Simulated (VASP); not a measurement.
# Lu (Im-3m) in VASP: further runs, part 2 of 3

VASP 6.6.1. Earlier steps stand in the parts before.

## (3) Electric field gradients, PBE (volume scaled by 0.9405)

INCAR

```
PREC = Accurate
ENCUT = 520
EDIFF = 1E-8
ISMEAR = -1
SIGMA = 0.08
LREAL = False
LASPH = True
NELM = 80
ALGO = Normal
ISIF = 2
LWAVE = False
LCHARG = False
GGA = PE
LEFG = True
NBANDS = 18
```

KPOINTS

```
Automatic mesh
0
Gamma
  15 15 15
```

POSCAR

```
Lu
1.0
   -1.9104979226      1.9104979226      1.9104979226
    1.9104979226     -1.9104979226      1.9104979226
    1.9104979226      1.9104979226     -1.9104979226
Lu
1
Direct
    0.0000000000      0.0000000000      0.0000000000
```

Potentials or basis: VASP PAW PBE potentials, release 64 (Lu).

On the command line:

```sh
> cat potpaw_PBE.64/Lu/POTCAR > POTCAR
> mpirun -np 1 vasp_std > vasp.out
```

OUTCAR:

```text
PREC = Accurate
   ENCUT = 520
   EDIFF = 1E-8
   ISMEAR = -1
   LREAL = False
   LASPH = True
   NELM = 80
   ISIF = 2
   GGA = PE

 ion  position               nearest neighbor table
   1  0.000  0.000  0.000-

  LATTYP: Found a body centered cubic cell.
 ALAT       =     3.8209958452

  Lattice vectors:

 A1 = (  -1.9104979226,   1.9104979226,   1.9104979226)
 A2 = (   1.9104979226,  -1.9104979226,   1.9104979226)
 A3 = (   1.9104979226,   1.9104979226,  -1.9104979226)

Analysis of symmetry for initial positions (statically):
=====================================================================
 Subroutine PRICEL returns:
 Original cell was already a primitive cell.

 Routine SETGRP: Setting up the symmetry group for a
 body centered cubic supercell.

 Subroutine GETGRP returns: Found 48 space group operations
 (whereof 48 operations were pure point group operations)
 out of a pool of 48 trial point group operations.

The static configuration has the point symmetry O_h .

Analysis of symmetry for dynamics (positions and initial velocities):
=====================================================================
 Subroutine PRICEL returns:
 Original cell was already a primitive cell.

 Routine SETGRP: Setting up the symmetry group for a
 body centered cubic supercell.

 Subroutine GETGRP returns: Found 48 space group operations
 (whereof 48 operations were pure point group operations)
 out of a pool of 48 trial point group operations.

The dynamic configuration has the point symmetry O_h .

 Subroutine INISYM returns: Found 48 space group operations
 (whereof 48 operations are pure point group operations),
 and found     1 'primitive' translations

----------------------------------------------------------------------------------------

                                     Primitive cell

  volume of cell :      27.8933

  direct lattice vectors                    reciprocal lattice vectors
    -1.910497923  1.910497923  1.910497923     0.000000000  0.261711878  0.261711878
     1.910497923 -1.910497923  1.910497923     0.261711878  0.000000000  0.261711878
     1.910497923  1.910497923 -1.910497923     0.261711878  0.261711878  0.000000000

  length of vectors
     3.309079470  3.309079470  3.309079470     0.370116488  0.370116488  0.370116488

  position of ions in fractional coordinates (direct lattice)
     0.000000000  0.000000000  0.000000000

  ion indices of the primitive-cell ions
   primitive index   ion index
                 1           1

----------------------------------------------------------------------------------------

 KPOINTS: Automatic mesh

Automatic generation of k-mesh.
 Grid dimensions read from file:
 generate k-points for:   15   15   15

 Generating k-lattice:

  Cartesian coordinates                     Fractional coordinates (reciprocal lattice)
[... 54 lines left out ...]
   ISPIN  =      1    spin polarized calculation?
   LNONCOLLINEAR =      F non collinear calculations
   LSORBIT =      F    spin-orbit coupling
   LASPH  =      T    aspherical Exc in radial PAW
   ENCUT  =  520.0 eV  38.22 Ry    6.18 a.u.   6.15  6.15  6.15*2*pi/ulx,y,z
   NELM   =     80;   NELMIN=  2; NELMDL= -5     # of ELM steps
   EDIFF  = 0.1E-07   stopping-criterion for ELM
   LREAL  =      F    real-space projection
   EDIFFG = 0.1E-06   stopping-criterion for IOM
   NSW    =      0    number of steps for IOM
   IBRION =     -1    ionic relax: 0-MD 1-quasi-New 2-CG
   NFREE  =      0    steps in history (QN), initial steepest desc. (CG)
   ISIF   =      2    stress and relaxation
   ISYM   =      2    0-nonsym 1-usesym 2-fastsym
   POTIM  = 0.5000    time-step for ionic-motion
   TEBEG  =    0.0;   TEEND  =   0.0 temperature during run
   PSTRESS=    0.0 pullay stress
   NELECT =      25.0000    total number of electrons
   NUPDOWN=      -1.0000    fix difference up-down
   EMIN   =  10.00;   EMAX   =-10.00  energy-range for DOS
   EFERMI =   0.00;   METHOD = LEGACY
   ISMEAR =    -1;   SIGMA  =   0.08  broadening in eV -4-tet -1-fermi 0-gaus
   EFERMI_NEDOS =   21; number of points for ismear=-14 and -15
   IALGO  =     38    algorithm
   IMIX   =      4    mixing-type and parameters
     AMIX     =   0.40;   BMIX     =  1.00
     AMIX_MAG =   1.60;   BMIX_MAG =  1.00
  volume/ion in A,a.u.               =      27.89       188.23
  Fermi-wavevector in a.u.,A,eV,Ry     =   1.578416  2.982775 33.897535  2.491399
  Thomas-Fermi vector in A             =   2.678951
   LORBIT       =      0    0 simple, 1 ext, 2 COOP (PROOUT), +10 PAW based schemes
   GGA     = PE    functional components
   LHFCALC =     F    Hartree Fock is set to
   AEXX    =    0.0000 exact exchange contribution
   IVDW    =     0    specifies the selected vdW correction
   LEPSILON=     F    determine dielectric tensor
   LRPA    =     F    only Hartree local field effects (RPA)
 non-spin polarized calculation
  energy-cutoff  :      520.00
  volume of cell :       27.89
 maximum number of plane-waves:       767
 NGX is ok and might be reduce to    28
   NGX = 13   NGY = 13   NGZ = 13

 number of electron      25.0000005 magnetization

 Free energy of the ion-electron system (eV)
  ---------------------------------------------------
  ext. energy  EPLUGINS =         0.00000000
  ---------------------------------------------------
  free energy    TOTEN  =        -4.38667100 eV

  energy without entropy =       -4.34158249  energy(sigma->0) =       -4.36412675

 E-fermi :   2.5579     XC(G=0): -10.8787

 val. band max:        2.5407961821   @ k =   0.3333   0.2000   0.1333
 cond. band min:       2.5604878969   @ k =   0.2667   0.2000   0.0000
 fundamental gap:      0.0196917148
 Fermi energy:         2.5578627131

 k-point     1 :       0.0000    0.0000    0.0000
  band No.  band energies     occupation
      1     -53.7489      2.00000
      2     -24.1394      2.00000
      3     -24.1394      2.00000
      4     -24.1394      2.00000
      5      -3.7243      2.00000
      6      -2.5374      2.00000
[... 481 lines left out ...]
      5      -2.5188      2.00000
      6      -2.5102      2.00000
[... 10 lines left out ...]
     17       9.9313      0.00000
     18      10.8204      0.00000

 [... further k-points ...]
[... 5 lines left out ...]
  --------------------------------------------------------------------------------------
  -------------------------------------------------------------------------------------
  Total        0.5330744      0.5330744      0.5330744      0.0000000      0.0000000      0.0000000
  in kB       30.6195432     30.6195432     30.6195432      0.0000000      0.0000000      0.0000000
  external PRESSURE =      30.6195432 kB  Pullay stress =       0.0000000 kB

 VOLUME and BASIS-vectors are now :
 -----------------------------------------------------------------------------
  energy-cutoff  :      520.00
  volume of cell :       27.89
      direct lattice vectors                 reciprocal lattice vectors
    -1.910497923  1.910497923  1.910497923     0.000000000  0.261711878  0.261711878
     1.910497923 -1.910497923  1.910497923     0.261711878  0.000000000  0.261711878
     1.910497923  1.910497923 -1.910497923     0.261711878  0.261711878  0.000000000

 POSITION                                       TOTAL-FORCE (eV/Angst)
 -----------------------------------------------------------------------------------
      0.00000      0.00000      0.00000         0.000000     -0.000000      0.000000
 -----------------------------------------------------------------------------------
    total drift:                                0.000000      0.000000      0.000000

  FREE ENERGIE OF THE ION-ELECTRON SYSTEM (eV)
  ---------------------------------------------------
  free  energy   TOTEN  =        -4.3866710004 eV

  energy  without entropy=       -4.3415824905  energy(sigma->0) =       -4.36412675

 Electric field gradients (V/A^2)
---------------------------------------------------------------------
 ion       V_xx      V_yy      V_zz      V_xy      V_xz      V_yz
---------------------------------------------------------------------
   1       0.000     0.000     0.000     0.001     0.001     0.001
---------------------------------------------------------------------

 Electric field gradients after diagonalization (V/A^2)
 (convention: |V_zz| > |V_xx| > |V_yy|)
----------------------------------------------------------------------
 ion       V_xx      V_yy      V_zz     asymmetry (V_yy - V_xx)/ V_zz
----------------------------------------------------------------------
   1      -0.001    -0.001     0.002       0.000
----------------------------------------------------------------------

           NMR quadrupolar parameters

 Cq : quadrupolar parameter    Cq=e*Q*V_zz/h
 eta: asymmetry parameters     (V_yy - V_xx)/ V_zz
 Q  : nuclear electric quadrupole moment in mb (millibarn)
----------------------------------------------------------------------
 ion       Cq(MHz)       eta       Q (mb)
----------------------------------------------------------------------
   1       0.000       0.000       1.000
----------------------------------------------------------------------
```

OSZICAR:

```text
N       E                     dE             d eps       ncg     rms          rms(c)
DAV:   1     0.802997688319E+02    0.80300E+02   -0.10283E+04  5376   0.466E+03
DAV:   2     0.127455494169E+01   -0.79025E+02   -0.77338E+02  4462   0.356E+02
DAV:   3    -0.427526919373E+01   -0.55498E+01   -0.55003E+01  4788   0.719E+01
DAV:   4    -0.448399996412E+01   -0.20873E+00   -0.20762E+00  6114   0.115E+01
DAV:   5    -0.448869137122E+01   -0.46914E-02   -0.46884E-02  5104   0.147E+00    0.353E+00
DAV:   6    -0.440922695169E+01    0.79464E-01   -0.22357E-01  7292   0.783E+00    0.163E+00
DAV:   7    -0.438851642958E+01    0.20711E-01   -0.32913E-02  5794   0.146E+00    0.347E-01
DAV:   8    -0.438650384723E+01    0.20126E-02   -0.53720E-03  6784   0.748E-01    0.115E-01
DAV:   9    -0.438667165813E+01   -0.16781E-03   -0.53011E-04  5060   0.276E-01    0.465E-02
DAV:  10    -0.438667005388E+01    0.16043E-05   -0.76484E-05  5828   0.902E-02    0.130E-02
DAV:  11    -0.438667129872E+01   -0.12448E-05   -0.49711E-06  5054   0.228E-02    0.470E-03
DAV:  12    -0.438667108036E+01    0.21836E-06   -0.35271E-07  5472   0.714E-03    0.530E-04
DAV:  13    -0.438667097636E+01    0.10400E-06   -0.31038E-08  4768   0.225E-03    0.431E-04
DAV:  14    -0.438667099835E+01   -0.21984E-07   -0.67521E-09  3246   0.712E-04    0.632E-05
DAV:  15    -0.438667100044E+01   -0.20937E-08   -0.87453E-10  2580   0.284E-04
   1 F= -.43866710E+01 E0= -.43641267E+01  d E =-.450885E-01
```

stdout:

```text
POSCAR found type information on POSCAR Lu
 POSCAR found :  1 types and       1 ions
 scaLAPACK will be used
 LDA part: xc-table for (Slater+PW92), standard interpolation
 POSCAR, INCAR and KPOINTS ok, starting setup
 FFT: planning ... GRIDC
 FFT: planning ... GRID_SOFT
 FFT: planning ... GRID
 WAVECAR not read
 entering main loop
ion   1
```

Wall time 1.8 min (1 thread of AMD EPYC 7R13, shared host); peak memory 0.18 GiB.

What came out:

- Free energy: -4.3867 eV
- Pressure: 3.1 GPa

Caveat: without QUAD_EFG the Cq values of the log hold for a quadrupole moment of 1 mb, not for the nuclei; spin-orbit coupling is left out, which moves the levels of the heavy elements.

(Continued in part 3 of 3.)
